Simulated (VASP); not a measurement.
Runs of VASP 6.6.1 on Tl. The structure is that of space group Im-3m (No. 229), or close to it. The cells are those of the table. This isn't the form of Tl at room conditions, which is hcp.

```tsv
task	cell	cutoff (eV)	gap on the mesh (eV)	pressure (GPa)
electric field gradients	a = 3.351 Å, angles 109.2, 109.2, 110.0°, 1 atom	400	none	-2.2
single point	a = 3.373 Å, angles 109.7, 109.7, 108.9°, 1 atom	500	none	-2.7
electric field gradients	a = 3.428 Å, angles 109.5°, 1 atom	400	none	(a)
electric field gradients	a = 3.316 Å, angles 109.5°, 1 atom	400	none	-1.1
electric field gradients	a = 3.351 Å, angles 109.5°, 1 atom	400	none	-2.2
```

Alike in all rows: level LDA; potentials or basis VASP PAW LDA potentials, release 64 (Tl_d); no spin polarisation; k mesh 13 × 13 × 13; smearing fermi-dirac 0.05 eV.

Question: Estimate the missing entries.

Answer: (a) -3.9.

Caveats: spin-orbit coupling is left out, which moves the levels of the heavy elements; the cell stands under tension (at least some runs).

A k mesh can miss the band edges, and the runs leave out spin-orbit coupling on Tl.

A gap of «none» marks levels without a gap at the run's occupations.

Cost: 5 timed runs behind this took 8.4 to 45 s of wall time each (median 11 s), on one MPI rank of Intel Xeon (Emerald Rapids) or Intel Xeon 8481C. Of these: LDA single point, 45 s. Launch command: `mpirun -np 1 vasp_std > vasp.out`. The hosts were shared with other jobs, which can slow a run.
